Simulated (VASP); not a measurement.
C, 2 atoms in the cell. Symmetry: R-3m, No. 166, trigonal system. Conventional cell: a = 2.460 Å, b = 2.460 Å, c = 10.006 Å, α = 90.00°, β = 90.00°, γ = 120.00°. C (site symmetry 3m) has 3 C at 1.42 Å within 1.9 Å. 

| Item | Value |
| --- | --- |
| Program | VASP 6.6.1 |
| Task | relaxation of cell and atoms |
| Functional | PBEsol |
| Potentials or basis | VASP PAW PBE potentials, release 64 (C_h) |
| Cutoff | 1300 eV |
| k mesh | 9 × 9 × 9 |
| Occupations | gaussian, width 0.1 eV |
| Spin | no spin polarisation |
| Dipole correction | no |
| Further INCAR settings | ALGO = Normal; EDIFF = 1e-07; IBRION = 2; EDIFFG = -0.04; NSW = 90; ISIF = 3 |

Potentials or basis: VASP PAW PBE potentials, release 64 (C_h).

Launch:

```sh
$ cat potpaw_PBE.64/C_h/POTCAR > POTCAR
$ mpirun -np 1 vasp_std > vasp.out
```

Hardware: 1 thread of AMD EPYC 7R13 Processor (Zen 3) (shared host).

Question: How long does it take, and how much memory?

Answer: Wall time 10 min on 1 thread of AMD EPYC 7R13 Processor (Zen 3), on a shared host, peak memory 0.3 GiB. Counts: scf iterations 56, k points 85, ion steps 8.
